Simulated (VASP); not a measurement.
ErH, 2 atoms in the cell. The structure is cubic, space group Fm-3m (No. 225). Conventional cell: a = 4.806 Å, b = 4.806 Å, c = 4.806 Å, α = 90.00°, β = 90.00°, γ = 90.00°. Within 3.2 Å of Er (site symmetry m-3m) lie 6 H at 2.40 Å. H (site symmetry m-3m) has 6 Er at 2.40 Å within 3.2 Å. 

| Item | Value |
| --- | --- |
| Program | VASP 6.6.1 |
| Task | single point |
| Functional | PBEsol |
| Potentials or basis | VASP PAW PBE potentials, release 64 (Er, H) |
| Cutoff | 600 eV |
| k mesh | 8 × 8 × 8 |
| Occupations | fermi-dirac, width 0.15 eV |
| Spin | collinear spin, ferromagnetic start |
| Starting moments | [2.1, 0.0] μB |
| Dipole correction | no |
| Further INCAR settings | ALGO = Normal; EDIFF = 1e-06; NBANDS = 22 |

Potentials or basis: VASP PAW PBE potentials, release 64 (Er, H).

Launch:

```console
$ cat potpaw_PBE.64/Er/POTCAR potpaw_PBE.64/H/POTCAR > POTCAR
$ mpirun -np 1 vasp_std > vasp.out
```

Hardware: 1 thread of Intel(R) Xeon(R) Processor (Emerald Rapids), on a shared host.

Estimate the wall time of this run.

Wall time 4.2 min on 1 thread of Intel(R) Xeon(R) Processor (Emerald Rapids), with other jobs on the host, peak memory 0.21 GiB. Counts: scf iterations 30, k points 29.
